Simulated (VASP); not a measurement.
# AcS2 (Fm-3m) in VASP: a series of runs

Runs on AcS2. Level: PBE. Tasks: single point.

All numbers are computed with VASP 6.6.1; they aren't measurements. Logs are shortened: lines on timing, memory, paths and dates and some standing lists are left out, and cuts for length are marked.

**1. The cell of the first run**

It takes space group Fm-3m (No. 225, cubic). The conventional cell has a = 6.920 Å, b = 6.920 Å, c = 6.920 Å, α = 90.00°, β = 90.00°, γ = 90.00°. Ac (site symmetry m-3m) has 8 S at 3.00 Å within 3.9 Å. Within 3.9 Å of S (site symmetry -43m) lie 4 Ac at 3.00 Å and 6 S at 3.46 Å.

**2. Single point, PBE (27.62 Å³/atom)**

Input file INCAR:

```
SYSTEM = AcS2
PREC = Accurate ; ENCUT = 500
EDIFF = 1E-6 ; ISMEAR = 0
SIGMA = 0.05 ; LREAL = .FALSE.
LASPH = .TRUE. ; NELM = 200
ALGO = Normal ; ISIF = 2
LWAVE = .FALSE. ; LCHARG = .FALSE.
GGA = PE ; NBANDS = 18
GGA_COMPAT = .FALSE. ; LMAXMIX = 6
```

Input file KPOINTS:

```
regular mesh
0
G
  8 8 8
  0 0 0
```

Input file POSCAR:

```
AcS2
1.0
    0.0000000000      3.4601826380      3.4601826380
    3.4601826380      0.0000000000      3.4601826380
    3.4601826380      3.4601826380      0.0000000000
Ac S
1 2
Direct
    0.0000000000      0.0000000000      0.0000000000
    0.2500000000      0.2500000000      0.2500000000
    0.7500000000      0.7500000000      0.7500000000
```

Potentials or basis: VASP PAW PBE potentials, release 64 (Ac, S).

The run is started by

```sh
$ cat potpaw_PBE.64/Ac/POTCAR potpaw_PBE.64/S/POTCAR > POTCAR
$ mpirun -np 1 vasp_std > vasp.out
```

OUTCAR:

```text
SYSTEM = AcS2
   PREC = Accurate
   ENCUT = 500
   EDIFF = 1E-6
   ISMEAR = 0
   LREAL = .FALSE.
   LASPH = .TRUE.
   NELM = 200
   ISIF = 2
   GGA = PE

 ion  position               nearest neighbor table
   1  0.000  0.000  0.000-   3 3.00   2 3.00   3 3.00   2 3.00   3 3.00   3 3.00   2 3.00   2 3.00

   2  0.250  0.250  0.250-   1 3.00   1 3.00   1 3.00   1 3.00
   3  0.750  0.750  0.750-   1 3.00   1 3.00   1 3.00   1 3.00

  LATTYP: Found a face centered cubic cell.
 ALAT       =     6.9203652760

  Lattice vectors:

 A1 = (   0.0000000000,   3.4601826380,   3.4601826380)
 A2 = (   3.4601826380,   0.0000000000,   3.4601826380)
 A3 = (   3.4601826380,   3.4601826380,   0.0000000000)

Analysis of symmetry for initial positions (statically):
=====================================================================
 Subroutine PRICEL returns:
 Original cell was already a primitive cell.

 Routine SETGRP: Setting up the symmetry group for a
 face centered cubic supercell.

 Subroutine GETGRP returns: Found 48 space group operations
 (whereof 48 operations were pure point group operations)
 out of a pool of 48 trial point group operations.

The static configuration has the point symmetry O_h .

Analysis of symmetry for dynamics (positions and initial velocities):
=====================================================================
 Subroutine PRICEL returns:
 Original cell was already a primitive cell.

 Routine SETGRP: Setting up the symmetry group for a
 face centered cubic supercell.

 Subroutine GETGRP returns: Found 48 space group operations
 (whereof 48 operations were pure point group operations)
 out of a pool of 48 trial point group operations.

The dynamic configuration has the point symmetry O_h .

 Subroutine INISYM returns: Found 48 space group operations
 (whereof 48 operations are pure point group operations),
 and found     1 'primitive' translations

----------------------------------------------------------------------------------------

                                     Primitive cell

  volume of cell :      82.8566

  direct lattice vectors                    reciprocal lattice vectors
     0.000000000  3.460182638  3.460182638    -0.144501043  0.144501043  0.144501043
     3.460182638  0.000000000  3.460182638     0.144501043 -0.144501043  0.144501043
     3.460182638  3.460182638  0.000000000     0.144501043  0.144501043 -0.144501043

  length of vectors
     4.893437215  4.893437215  4.893437215     0.250283148  0.250283148  0.250283148

  position of ions in fractional coordinates (direct lattice)
     0.000000000  0.000000000  0.000000000
     0.250000000  0.250000000  0.250000000
     0.750000000  0.750000000  0.750000000

  ion indices of the primitive-cell ions
   primitive index   ion index
                 1           1
                 2           2
                 3           3

----------------------------------------------------------------------------------------

 KPOINTS: regular mesh

Automatic generation of k-mesh.
 Grid dimensions read from file:
 generate k-points for:    8    8    8

 Generating k-lattice:

  Cartesian coordinates                     Fractional coordinates (reciprocal lattice)
    -0.018062630  0.018062630  0.018062630     0.125000000  0.000000000  0.000000000
     0.018062630 -0.018062630  0.018062630     0.000000000  0.125000000  0.000000000
     0.018062630  0.018062630 -0.018062630     0.000000000  0.000000000  0.125000000

  Length of vectors
     0.031285394  0.031285394  0.031285394

  Shift w.r.t. Gamma in fractional coordinates (k-lattice)
     0.000000000  0.000000000  0.000000000

 Subroutine IBZKPT returns following result:
 ===========================================

 Found     29 irreducible k-points:

 Following reciprocal coordinates:
            Coordinates               Weight
  0.000000  0.000000  0.000000      1.000000
  0.125000  0.000000  0.000000      8.000000
  0.250000  0.000000  0.000000      8.000000
  0.375000  0.000000  0.000000      8.000000
  0.500000  0.000000  0.000000      4.000000
  0.125000  0.125000  0.000000      6.000000
[... 16 lines left out ...]
  0.500000  0.250000  0.125000     48.000000
 -0.375000  0.250000  0.125000     24.000000
 [... further k-points ...]
   k-points           NKPTS =     29   k-points in BZ     NKDIM =     29   number of bands    NBANDS=     18
   number of dos      NEDOS =    301   number of ions     NIONS =      3
   total plane-waves  NPLWV =  46656
   dimension x,y,z NGX =    36 NGY =   36 NGZ =   36
   dimension x,y,z NGXF=    72 NGYF=   72 NGZF=   72
   ions per type =               1   2
   NGX,Y,Z   is equivalent  to a cutoff of  12.23, 12.23, 12.23 a.u.
   NGXF,Y,Z  is equivalent  to a cutoff of  24.46, 24.46, 24.46 a.u.
 SYSTEM =  AcS2
   PREC   = accura    normal or accurate (medium, high low for compatibility)
   ISTART =      0    job   : 0-new  1-cont  2-samecut
   ICHARG =      2    charge: 1-file 2-atom 10-const
   ISPIN  =      1    spin polarized calculation?
   LNONCOLLINEAR =      F non collinear calculations
   LSORBIT =      F    spin-orbit coupling
   LASPH  =      T    aspherical Exc in radial PAW
   ENCUT  =  500.0 eV  36.75 Ry    6.06 a.u.   8.92  8.92  8.92*2*pi/ulx,y,z
   NELM   =    200;   NELMIN=  2; NELMDL= -5     # of ELM steps
   EDIFF  = 0.1E-05   stopping-criterion for ELM
   LREAL  =      F    real-space projection
   EDIFFG = 0.1E-04   stopping-criterion for IOM
   NSW    =      0    number of steps for IOM
   IBRION =     -1    ionic relax: 0-MD 1-quasi-New 2-CG
   NFREE  =      0    steps in history (QN), initial steepest desc. (CG)
   ISIF   =      2    stress and relaxation
   ISYM   =      2    0-nonsym 1-usesym 2-fastsym
   POTIM  = 0.5000    time-step for ionic-motion
   TEBEG  =    0.0;   TEEND  =   0.0 temperature during run
   PSTRESS=    0.0 pullay stress
   NELECT =      23.0000    total number of electrons
   NUPDOWN=      -1.0000    fix difference up-down
   EMIN   =  10.00;   EMAX   =-10.00  energy-range for DOS
[... 5 lines left out ...]
     AMIX     =   0.40;   BMIX     =  1.00
     AMIX_MAG =   1.60;   BMIX_MAG =  1.00
  volume/ion in A,a.u.               =      27.62       186.38
  Fermi-wavevector in a.u.,A,eV,Ry     =   1.067927  2.018090 15.517024  1.140469
  Thomas-Fermi vector in A             =   2.203559
   LORBIT       =      0    0 simple, 1 ext, 2 COOP (PROOUT), +10 PAW based schemes
   GGA     = PE    functional components
   LHFCALC =     F    Hartree Fock is set to
   AEXX    =    0.0000 exact exchange contribution
   IVDW    =     0    specifies the selected vdW correction
   LEPSILON=     F    determine dielectric tensor
   LRPA    =     F    only Hartree local field effects (RPA)
 non-spin polarized calculation
 Gauss-broadening in eV      SIGMA  =   0.05
  energy-cutoff  :      500.00
  volume of cell :       82.86
 maximum number of plane-waves:      2129
   NGX = 17   NGY = 17   NGZ = 17

 number of electron      22.9999998 magnetization

 Free energy of the ion-electron system (eV)
  ---------------------------------------------------
  ext. energy  EPLUGINS =         0.00000000
  ---------------------------------------------------
  free energy    TOTEN  =       -16.83105267 eV

  energy without entropy =      -16.82100724  energy(sigma->0) =      -16.82602995

 E-fermi :   3.9093     XC(G=0):  -9.3138

 val. band max:        3.9002531241   @ k =   0.2500   0.1250   0.0000
 cond. band min:       3.9252739125   @ k =  -0.3750   0.2500   0.0000
 fundamental gap:      0.0250207884
 Fermi energy:         3.9092719623

 k-point     1 :       0.0000    0.0000    0.0000
  band No.  band energies     occupation
      1     -29.3507      2.00000
      2      -9.1787      2.00000
      3      -9.1787      2.00000
      4      -9.1787      2.00000
      5      -7.8700      2.00000
      6      -6.3700      2.00000
[... 10 lines left out ...]
     17      11.4135      0.00000
     18      11.4605      0.00000

 k-point     2 :       0.1250    0.0000    0.0000
  band No.  band energies     occupation
      1     -29.3493      2.00000
      2      -9.4122      2.00000
      3      -9.1887      2.00000
      4      -9.1887      2.00000
      5      -7.5668      2.00000
      6      -6.4398      2.00000
[... 10 lines left out ...]
     17      11.1684      0.00000
     18      11.1814      0.00000

 k-point     3 :       0.2500    0.0000    0.0000
  band No.  band energies     occupation
      1     -29.3458      2.00000
      2      -9.7761      2.00000
      3      -9.2125      2.00000
      4      -9.2125      2.00000
      5      -7.1784      2.00000
      6      -6.4258      2.00000
[... 10 lines left out ...]
     17      10.6595      0.00000
     18      10.6922      0.00000

 k-point     4 :       0.3750    0.0000    0.0000
  band No.  band energies     occupation
      1     -29.3423      2.00000
      2     -10.0306      2.00000
      3      -9.2359      2.00000
      4      -9.2359      2.00000
      5      -7.1951      2.00000
      6      -6.0602      2.00000
[... 375 lines left out ...]
      4      -9.2443      2.00000
      5      -6.6632      2.00000
      6      -6.6224      2.00000
[... 10 lines left out ...]
     17      10.9617      0.00000
     18      11.3219      0.00000

 k-point    23 :       0.5000    0.2500    0.1250
  band No.  band energies     occupation
      1     -29.3404      2.00000
      2      -9.9889      2.00000
      3      -9.5318      2.00000
      4      -9.2705      2.00000
      5      -6.6974      2.00000
      6      -6.2473      2.00000
[... 10 lines left out ...]
     17      10.6662      0.00000
     18      10.8599      0.00000

 k-point    24 :      -0.3750    0.2500    0.1250
  band No.  band energies     occupation
      1     -29.3393      2.00000
      2     -10.0114      2.00000
      3      -9.6095      2.00000
      4      -9.2827      2.00000
      5      -6.7228      2.00000
      6      -6.0731      2.00000
[... 10 lines left out ...]
     17      10.5824      0.00000
     18      10.6088      0.00000

 [... further k-points ...]

------------------------ aborting loop because EDIFF is reached ----------------------------------------

  FORCE on cell =-STRESS in cart. coord.  units (eV):
  Direction    XX          YY          ZZ          XY          YZ          ZX
  --------------------------------------------------------------------------------------
  -------------------------------------------------------------------------------------
  Total        1.7141182      1.7141182      1.7141182     -0.0000000     -0.0000000     -0.0000000
  in kB       33.1454774     33.1454774     33.1454774     -0.0000000     -0.0000000     -0.0000000
  external PRESSURE =      33.1454774 kB  Pullay stress =       0.0000000 kB

 VOLUME and BASIS-vectors are now :
 -----------------------------------------------------------------------------
  energy-cutoff  :      500.00
  volume of cell :       82.86
      direct lattice vectors                 reciprocal lattice vectors
     0.000000000  3.460182638  3.460182638    -0.144501043  0.144501043  0.144501043
     3.460182638  0.000000000  3.460182638     0.144501043 -0.144501043  0.144501043
     3.460182638  3.460182638  0.000000000     0.144501043  0.144501043 -0.144501043

 POSITION                                       TOTAL-FORCE (eV/Angst)
 -----------------------------------------------------------------------------------
      0.00000      0.00000      0.00000         0.000000     -0.000000      0.000000
      1.73009      1.73009      1.73009        -0.000000     -0.000000     -0.000000
      5.19027      5.19027      5.19027         0.000000      0.000000      0.000000
 -----------------------------------------------------------------------------------
    total drift:                                0.000000      0.000000      0.000000

  FREE ENERGIE OF THE ION-ELECTRON SYSTEM (eV)
  ---------------------------------------------------
  free  energy   TOTEN  =       -16.8310526657 eV

  energy  without entropy=      -16.8210072433  energy(sigma->0) =      -16.82602995
```

Wall time 1.8 min (1 thread of Intel Xeon 8259CL, shared host); peak memory 0.2 GiB.

What came out:

```yaml
Free_energy: -16.8311 eV
Pressure: 3.3 GPa
Band_gap_on_the_k_mesh: zero (an odd number of electrons rules out a gap without spin polarisation)
```

Caveat: the cell stands under pressure; spin-orbit coupling is left out, which moves the levels of the heavy elements; an odd number of electrons without spin polarisation forces a metal; a magnetic or distorted state may lie lower.

**3. Single point, PBE (28.06 Å³/atom)**

This run uses another cell than the first one, of 28.06 Å³/atom.

Input file INCAR:

```
ALGO = Normal
EDIFF = 1E-6
ENCUT = 500
GGA = PE
GGA_COMPAT = F
ISIF = 2
ISMEAR = 0
LASPH = T
LCHARG = T
LELF = T
LMAXMIX = 6
LREAL = F
LVHAR = T
LWAVE = F
NBANDS = 18
NELM = 200
PREC = Accurate
SIGMA = 0.05
```

Input file KPOINTS:

```
k-points
0
Gamma
  8 8 8
```

Input file POSCAR:

```
AcS2
1.0
    0.0000000000      3.4783944610      3.4783944610
    3.4783944610      0.0000000000      3.4783944610
    3.4783944610      3.4783944610      0.0000000000
Ac S
1 2
Direct
    0.0000000000      0.0000000000      0.0000000000
    0.2500000000      0.2500000000      0.2500000000
    0.7500000000      0.7500000000      0.7500000000
```

Potentials or basis: VASP PAW PBE potentials, release 64 (Ac, S).

The run is started by

```sh
$ cat potpaw_PBE.64/Ac/POTCAR potpaw_PBE.64/S/POTCAR > POTCAR
$ mpirun -np 1 vasp_std > vasp.out
```

It took 89 s on 1 thread of Intel Xeon 8259CL, shared host; peak memory 0.2 GiB.

Results (log left out):

* Free energy: -16.8543 eV
* Pressure: 2.3 GPa
* Band gap on the k mesh: zero (an odd number of electrons rules out a gap without spin polarisation)

Levels at points of the mesh, in eV from the Fermi level:
| k point | band 7 | band 8 | band 9 | band 10 | band 11 | band 12 | band 13 | band 14 | band 15 | band 16 |
| --- | --- | --- | --- | --- | --- | --- | --- | --- | --- | --- |
| (0.00, 0.00, 0.00) | -2.86 | -2.86 | -2.86 | 0.05 | 0.05 | 0.05 | 3.69 | 3.69 | 5.01 | 7.44 |
| (0.50, 0.00, 0.00) | -2.16 | -2.16 | -1.51 | -1.15 | -0.68 | -0.68 | 4.56 | 4.56 | 5.26 | 6.26 |
| (0.50, 0.50, 0.00) | -3.44 | -1.54 | -1.54 | -0.34 | -0.34 | 0.29 | 3.50 | 5.56 | 5.72 | 5.76 |

Caveat: spin-orbit coupling is left out, which moves the levels of the heavy elements; an odd number of electrons without spin polarisation forces a metal; a magnetic or distorted state may lie lower.

The gap in the log of VASP goes by the Fermi energy; the results here count the filled bands.